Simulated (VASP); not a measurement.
# TiC in VASP: single point with PBE

Aim: the single point of TiC with PBE.

Program: VASP 6.6.1. These are calculated values, not measurements. Logs are shortened: lines on timing, memory, paths and dates and some standing lists are left out, and cuts for length are marked.

## (1) The cell of the first run

The cell holds a slab with vacuum, 6 atoms: a = 3.064 Å, b = 3.064 Å, c = 22.004 Å, α = 90.00°, β = 90.00°, γ = 90.00°.

## (2) Single point, PBE

INCAR reads:

```
PREC = Accurate ; ENCUT = 520
EDIFF = 1E-6 ; ISMEAR = 1
SIGMA = 0.1 ; LREAL = False
LASPH = True ; NELM = 120
ALGO = Normal ; ISIF = 2
LWAVE = False ; LCHARG = False
LDIPOL = True ; IDIPOL = 3
DIPOL = 0.5 0.5 0.369 ; GGA = PE
NBANDS = 33 ; GGA_COMPAT = False
NELMDL = -8
```

KPOINTS reads:

```
Automatic mesh
0
Gamma
  12 12 1
```

POSCAR reads:

```
TiC
1.0
    3.0638666977      0.0000000000      0.0000000000
    0.0000000000      3.0638666977      0.0000000000
    0.0000000000      0.0000000000     22.0044958418
Ti C
3 3
Direct
    0.0000000000      0.0000000000      0.2726715505
    0.5000000000      0.5000000000      0.3697278739
    0.0000000000      0.0000000000      0.4645289408
    0.5000000000      0.5000000000      0.2726715505
    0.0000000000      0.0000000000      0.3682651027
    0.5000000000      0.5000000000      0.4675355565
```

Potentials or basis: VASP PAW PBE potentials, release 64 (Ti_sv, C).

On the command line:

```sh
$ cat potpaw_PBE.64/Ti_sv/POTCAR potpaw_PBE.64/C/POTCAR > POTCAR
$ mpirun -np 1 vasp_std > vasp.out
```

OUTCAR:

```text
PREC = Accurate
   ENCUT = 520
   EDIFF = 1E-6
   ISMEAR = 1
   LREAL = False
   LASPH = True
   NELM = 120
   ISIF = 2
   GGA = PE
   NELMDL = -8

 ion  position               nearest neighbor table
   1  0.000  0.000  0.273-   5 2.10   4 2.17   4 2.17   4 2.17   4 2.17
   2  0.500  0.500  0.370-   4 2.14   6 2.15   5 2.17   5 2.17   5 2.17   5 2.17
   3  0.000  0.000  0.465-   5 2.12   6 2.17   6 2.17   6 2.17   6 2.17
   4  0.500  0.500  0.273-   2 2.14   1 2.17   1 2.17   1 2.17   1 2.17
   5  0.000  0.000  0.368-   1 2.10   3 2.12   2 2.17   2 2.17   2 2.17   2 2.17
   6  0.500  0.500  0.468-   2 2.15   3 2.17   3 2.17   3 2.17   3 2.17

  LATTYP: Found a simple tetragonal cell.
 ALAT       =     3.0638666977
 C/A-ratio  =     7.1819364264

  Lattice vectors:

 A1 = (   3.0638666977,   0.0000000000,   0.0000000000)
 A2 = (   0.0000000000,   3.0638666977,   0.0000000000)
 A3 = (   0.0000000000,   0.0000000000,  22.0044958418)

Analysis of symmetry for initial positions (statically):
=====================================================================
 Subroutine PRICEL returns:
 Original cell was already a primitive cell.

 Routine SETGRP: Setting up the symmetry group for a
 simple tetragonal supercell.

 Subroutine GETGRP returns: Found  8 space group operations
 (whereof  8 operations were pure point group operations)
 out of a pool of 16 trial point group operations.

The static configuration has the point symmetry C_4v.

Analysis of symmetry for dynamics (positions and initial velocities):
=====================================================================
 Subroutine PRICEL returns:
 Original cell was already a primitive cell.

 Routine SETGRP: Setting up the symmetry group for a
 simple tetragonal supercell.

 Subroutine GETGRP returns: Found  8 space group operations
 (whereof  8 operations were pure point group operations)
 out of a pool of 16 trial point group operations.

The dynamic configuration has the point symmetry C_4v.

 Subroutine INISYM returns: Found  8 space group operations
 (whereof  8 operations are pure point group operations),
 and found     1 'primitive' translations

----------------------------------------------------------------------------------------

                                     Primitive cell

  volume of cell :     206.5623

  direct lattice vectors                    reciprocal lattice vectors
     3.063866698  0.000000000  0.000000000     0.326384957  0.000000000  0.000000000
     0.000000000  3.063866698  0.000000000     0.000000000  0.326384957  0.000000000
     0.000000000  0.000000000 22.004495842     0.000000000  0.000000000  0.045445258

[... 105 lines left out ...]
   EFERMI =   0.00;   METHOD = LEGACY
   ISMEAR =     1;   SIGMA  =   0.10  broadening in eV -4-tet -1-fermi 0-gaus
   EFERMI_NEDOS =   21; number of points for ismear=-14 and -15
   IALGO  =     38    algorithm
   IMIX   =      4    mixing-type and parameters
     AMIX     =   0.40;   BMIX     =  1.00
     AMIX_MAG =   1.60;   BMIX_MAG =  1.00
  volume/ion in A,a.u.               =      34.43       232.33
  Fermi-wavevector in a.u.,A,eV,Ry     =   1.006479  1.901970 13.782710  1.013001
  Thomas-Fermi vector in A             =   2.139224
   LORBIT       =      0    0 simple, 1 ext, 2 COOP (PROOUT), +10 PAW based schemes
   GGA     = PE    functional components
   LHFCALC =     F    Hartree Fock is set to
   AEXX    =    0.0000 exact exchange contribution
   IVDW    =     0    specifies the selected vdW correction
   LEPSILON=     F    determine dielectric tensor
   LRPA    =     F    only Hartree local field effects (RPA)
 non-spin polarized calculation
 Methfessel and Paxton  Order N= 1 SIGMA  =   0.10
  energy-cutoff  :      520.00
  volume of cell :      206.56
 maximum number of plane-waves:      5600
 NGX is ok and might be reduce to    24
   NGX = 11   NGY = 11   NGZ = 81

 dipolmoment           0.000000      0.000000     -0.000006 electrons x Angstroem

 number of electron      48.0000015 magnetization

 dipolmoment           0.000000      0.000000      0.008617 electrons x Angstroem

 Free energy of the ion-electron system (eV)
  ---------------------------------------------------
  ext. energy  EPLUGINS =         0.00000000
  ---------------------------------------------------
  free energy    TOTEN  =       -54.11425648 eV

  energy without entropy =      -54.11411275  energy(sigma->0) =      -54.11420857

 E-fermi :  -0.1702     XC(G=0):  -4.5484

 val. band max:       -0.1926685268   @ k =   0.4167   0.4167   0.0000
 cond. band min:      -0.0155624288   @ k =   0.4167   0.3333   0.0000
 fundamental gap:      0.1771060980
 Fermi energy:        -0.1702213865

 k-point     1 :       0.0000    0.0000    0.0000
  band No.  band energies     occupation
      1     -56.6903      2.00000
      2     -56.6721      2.00000
      3     -56.5810      2.00000
      4     -33.2166      2.00000
      5     -33.1428      2.00000
      6     -32.8176      2.00000
[... 853 lines left out ...]
     32       3.5214      0.00000
     33       3.7994      0.00000

 [... further k-points ...]

------------------------ aborting loop because EDIFF is reached ----------------------------------------

 vacuum level on the upper side and lower side of the slab       (xc-potential included)        -0.079        -0.246

  FORCE on cell =-STRESS in cart. coord.  units (eV):
  Direction    XX          YY          ZZ          XY          YZ          ZX
  --------------------------------------------------------------------------------------
  -------------------------------------------------------------------------------------
  Total       -3.6156509     -3.6156509     -0.3246132      0.0000000      0.0000000      0.0000000
  in kB      -28.0443848    -28.0443848     -2.5178257      0.0000000      0.0000000      0.0000000
  external PRESSURE =     -19.5355317 kB  Pullay stress =       0.0000000 kB

 VOLUME and BASIS-vectors are now :
 -----------------------------------------------------------------------------
  energy-cutoff  :      520.00
  volume of cell :      206.56
      direct lattice vectors                 reciprocal lattice vectors
     3.063866698  0.000000000  0.000000000     0.326384957  0.000000000  0.000000000
     0.000000000  3.063866698  0.000000000     0.000000000  0.326384957  0.000000000
     0.000000000  0.000000000 22.004495842     0.000000000  0.000000000  0.045445258

 POSITION                                       TOTAL-FORCE (eV/Angst)
 -----------------------------------------------------------------------------------
      0.00000      0.00000      6.00000         0.000000      0.000000      0.952225
      1.53193      1.53193      8.13568         0.000000     -0.000000     -0.283043
      0.00000      0.00000     10.22173        -0.000000      0.000000     -0.440503
      1.53193      1.53193      6.00000         0.000000      0.000000     -0.885244
      0.00000      0.00000      8.10349         0.000000      0.000000      0.296009
      1.53193      1.53193     10.28788         0.000000     -0.000000      0.360556
 -----------------------------------------------------------------------------------
    total drift:                                0.000000      0.000000      0.000568

  FREE ENERGIE OF THE ION-ELECTRON SYSTEM (eV)
  ---------------------------------------------------
  free  energy   TOTEN  =       -54.1142564822 eV

  energy  without entropy=      -54.1141127484  energy(sigma->0) =      -54.11420857

 vacuum level on the upper side and lower side of the slab         3.976         3.804
```

stdout:

```text
POSCAR found type information on POSCAR TiC
 POSCAR found :  2 types and       6 ions
 scaLAPACK will be used
 LDA part: xc-table for (Slater+PW92), standard interpolation
 POSCAR, INCAR and KPOINTS ok, starting setup
 FFT: planning ... GRIDC
 FFT: planning ... GRID_SOFT
 FFT: planning ... GRID
 WAVECAR not read
 entering main loop
```

Wall time 4.9 min (1 thread of Intel Xeon (Emerald Rapids), shared host); peak memory 0.38 GiB.

What came out:

- Free energy: -54.1143 eV
- Largest force: 0.952 eV/Å
- Band gap on the k mesh: zero (bands 24 and 25 overlap by 0.57 eV)

Forces in eV/Å, atoms in the order of the input:
```
Ti   0.000  0.000  0.952
Ti   0.000  0.000 -0.283
Ti   0.000  0.000 -0.441
C    0.000  0.000 -0.885
C    0.000  0.000  0.296
C    0.000  0.000  0.361
```

The gap in the log of VASP goes by the Fermi energy; the results here count the filled bands.